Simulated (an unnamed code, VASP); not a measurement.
Two plane-wave programs on C21O

File INCAR:

```
SYSTEM = C21O
ALGO = Normal ; DIPOL = 0.5 0.5 0.295
EDIFF = 1E-6 ; ENCUT = 520
GGA = PE ; IDIPOL = 3
ISIF = 2 ; ISMEAR = 0
IVDW = 12 ; LASPH = .True.
LCHARG = .True. ; LDIPOL = .True.
LELF = .True. ; LREAL = Auto
LVACPOTAV = .True. ; LVHAR = .True.
LWAVE = .False. ; NBANDS = 62
NELM = 60 ; PREC = Accurate
SIGMA = 0.05
```

KPOINTS

```
k-points
0
Gamma
  5 8 1
  0 0 0
```

POSCAR

```
C21O
1.0
    5.0304222913      0.0000000000      0.0000000000
    0.0000000000      3.5570457144      0.0000000000
    0.0000000000      0.0000000000     23.8251416051
C O
21 1
Direct
    0.2500000000      0.0000000000      0.1678898731
    0.7500000000      0.0000000000      0.1678898731
    0.0000000000      0.2500000000      0.1678898731
    0.5000000000      0.2500000000      0.1678898731
    0.0000000000      0.5000000000      0.2206746831
    0.5000000000      0.5000000000      0.2206746831
    0.2500000000      0.7500000000      0.2206746831
    0.7500000000      0.7500000000      0.2206746831
    0.2500000000      0.0023818432      0.2733210081
    0.7500000000      0.0023818432      0.2733210081
    0.0000000000      0.2476181568      0.2733210081
    0.5000000000      0.2476181568      0.2733210081
    0.0000000000      0.5094747646      0.3275705903
    0.5000000000      0.5094747646      0.3275705903
    0.2500000000      0.7405252354      0.3275705903
    0.7500000000      0.7405252354      0.3275705903
    0.2500000000      0.0286707501      0.3725115994
    0.7500000000      0.0286707501      0.3725115994
    0.0000000000      0.2213292499      0.3725115994
    0.5000000000      0.2213292499      0.3725115994
    0.5000000000      0.7786707501      0.5425000959
    0.5000000000      0.7786707501      0.4942317574
```

Input for the unnamed code:

```yaml
crystal:
  lattice:
    - [5.0304222913, 0.0, 0.0]
    - [0.0, 3.5570457144, 0.0]
    - [0.0, 0.0, 23.8251416051]
  atoms:
    - { symbol: C, position: [0.25, 0.0, 0.1678898731] }
    - { symbol: C, position: [0.75, 0.0, 0.1678898731] }
    - { symbol: C, position: [0.0, 0.25, 0.1678898731] }
    - { symbol: C, position: [0.5, 0.25, 0.1678898731] }
    - { symbol: C, position: [0.0, 0.5, 0.2206746831] }
    - { symbol: C, position: [0.5, 0.5, 0.2206746831] }
    - { symbol: C, position: [0.25, 0.75, 0.2206746831] }
    - { symbol: C, position: [0.75, 0.75, 0.2206746831] }
    - { symbol: C, position: [0.25, 0.0023818432, 0.2733210081] }
    - { symbol: C, position: [0.75, 0.0023818432, 0.2733210081] }
    - { symbol: C, position: [0.0, 0.2476181568, 0.2733210081] }
    - { symbol: C, position: [0.5, 0.2476181568, 0.2733210081] }
    - { symbol: C, position: [0.0, 0.5094747646, 0.3275705903] }
    - { symbol: C, position: [0.5, 0.5094747646, 0.3275705903] }
    - { symbol: C, position: [0.25, 0.7405252354, 0.3275705903] }
    - { symbol: C, position: [0.75, 0.7405252354, 0.3275705903] }
    - { symbol: C, position: [0.25, 0.0286707501, 0.3725115994] }
    - { symbol: C, position: [0.75, 0.0286707501, 0.3725115994] }
    - { symbol: C, position: [0.0, 0.2213292499, 0.3725115994] }
    - { symbol: C, position: [0.5, 0.2213292499, 0.3725115994] }
    - { symbol: O, position: [0.5, 0.7786707501, 0.4942317574] }
    - { symbol: C, position: [0.5, 0.7786707501, 0.5425000959] }
basis:
  ecutwfc: 420
kpoints:
  mp_grid: { grid: [5, 8, 1] }
hamiltonian:
  xc: pbe
  pseudopotentials: { kind: paw, paw: { folder: soft_1 } }
  dispersion: d3bj
scf:
  occupations: { method: gaussian, width: 0.05 }
output:
  forces: true
  eigenvalues: true
efield:
  axis: 3
  dipole_correction: true
  ramp_width: 0.04
```

Alike in both runs: task single point; functional PBE; dispersion D3(BJ); k mesh 5 × 8 × 1; occupations gaussian, width 0.05 eV; no spin polarisation.

|  | VASP | unnamed code |
| --- | --- | --- |
| version | VASP 6.6.1 | unnamed code |
| potentials or method | VASP PAW PBE potentials, release 64 (C, O) | scalar-relativistic, plane waves, PAW |
| plane-wave cutoff (eV) | 520 | 420 |
| valence electrons in the cell | 90 | 90 |

The unnamed code gave:

| Item | Value |
| --- | --- |
| gap on the k mesh at the Fermi level (eV) | none |
| rms of the force components (eV/Å) | 1.167 |
| work function, face that differs most (eV) | 5.68 |

Estimate VASP's values.

gap on the k mesh at the Fermi level (eV): none; rms of the force components (eV/Å): 1.138; work function, face that differs most (eV): 5.64.

A gap of «none» marks a metal or a gap that the smearing closes.

Noted on VASP's run: the standard files for N, O and F lose accuracy on very short bonds.

Cost of the runs:

|  | unnamed code | VASP |
| --- | --- | --- |
| wall time | 26 s | not given |
| run on | 2 threads | 1 core |
| processor | Arm Neoverse V2 | Intel Xeon Platinum 8375C (Ice Lake) |
| launch command | `dft run input.yaml --threads 2 --pin off --max-ram 6144MiB --backend cpu --events-out ev --progress --plain --runs-dir out` | `mpirun -np 1 vasp_std > vasp.out` |

Each run was timed once on a shared host, so it is rough. A time includes anything else that the run computed. The unnamed code was a development build.
